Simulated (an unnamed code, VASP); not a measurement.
## One calculation of C, two programs

The input INCAR:

```
PREC = Accurate
ENCUT = 520
EDIFF = 1E-6
ISMEAR = 0
SIGMA = 0.01
LREAL = F
LASPH = T
NELM = 60
ALGO = Normal
ISIF = 2
LWAVE = F
LCHARG = F
NBANDS = 16
```

The input KPOINTS:

```
Automatic mesh
0
Gamma
  9 9 6
```

The input POSCAR:

```
C
1.0
    2.4830358874      0.0000000000      0.0000000000
   -1.2415179437      2.1503721570      0.0000000000
    0.0000000000      0.0000000000      4.1358820514
C
4
Direct
    0.3333333333      0.6666666667     -0.0001691602
    0.6666666667      0.3333333333      0.4998308398
    0.3333333333      0.6666666667      0.3741691602
    0.6666666667      0.3333333333      0.8741691602
```

Input for the unnamed code:

```yaml
crystal:
  lattice:
    - [2.4830358874, 0.0, 0.0]
    - [-1.2415179437, 2.150372157, 0.0]
    - [0.0, 0.0, 4.1358820514]
  atoms:
    - { symbol: C, position: [0.3333333333, 0.6666666667, -0.0001691602] }
    - { symbol: C, position: [0.6666666667, 0.3333333333, 0.4998308398] }
    - { symbol: C, position: [0.3333333333, 0.6666666667, 0.3741691602] }
    - { symbol: C, position: [0.6666666667, 0.3333333333, 0.8741691602] }
basis:
  ecutwfc: 420
kpoints:
  mp_grid: { grid: [9, 9, 6] }
  band_path:
    path:
      - [0.0, 0.0, 0.0]
      - [0.0, 0.0, 0.0]
      - [0.5, 0.0, 0.0]
      - [0.5, 0.0, 0.0]
      - [0.3333333333, 0.3333333333, 0.0]
      - [0.0, 0.0, 0.5]
      - [0.0047422492, -0.0023711246, 0.0]
      - [-0.0047422492, 0.0023711246, 0.0]
      - [0.0, 0.0, 0.0078989529]
      - [0.0, 0.0, -0.0078989529]
      - [0.0047422492, -0.0023711246, 0.0]
      - [-0.0047422492, 0.0023711246, 0.0]
      - [0.0, 0.0, 0.0078989529]
      - [0.0, 0.0, -0.0078989529]
    npoints: 1
hamiltonian:
  xc: lda
  pseudopotentials: { kind: paw, paw: { folder: soft_1 } }
scf:
  occupations: { method: fixed }
  n_extra_bands: 6
output:
  forces: true
  stress: true
  eigenvalues: true
```

Alike in both runs: task single point; functional LDA; k mesh 9 × 9 × 6; no spin polarisation.

|  | VASP | unnamed code |
| --- | --- | --- |
| version | VASP 6.6.1 | unnamed code |
| potentials or method | VASP PAW LDA potentials, release 64 (C), cutoff 520 eV | scalar-relativistic, plane waves, PAW |
| occupations | gaussian, width 0.01 eV | fixed |
| valence electrons in the cell | 16 | 16 |

```csv
,VASP,unnamed code,unnamed code less VASP
gap on the k mesh at the Fermi level (eV),3.01,3.03,+0.023
least direct gap on the mesh (eV),4.97,4.97,+0.004
pressure (GPa),1.7,0.0,-1.74
```

LDA's correlation is that of Perdew and Zunger in VASP and of Perdew and Wang (1992) in the unnamed code.

Run times:

- unnamed code: 0.39 s of wall time on 4 threads of an Intel Xeon 6975P-C (Granite Rapids), started by `dft run input.yaml --threads 4 --pin off --max-ram 10240MiB --backend cpu --events-out ev --progress --plain --runs-dir out`.

Each run was timed once on a host shared with other jobs, which can slow it. A time includes anything else that the run computed. The unnamed code was a development build.
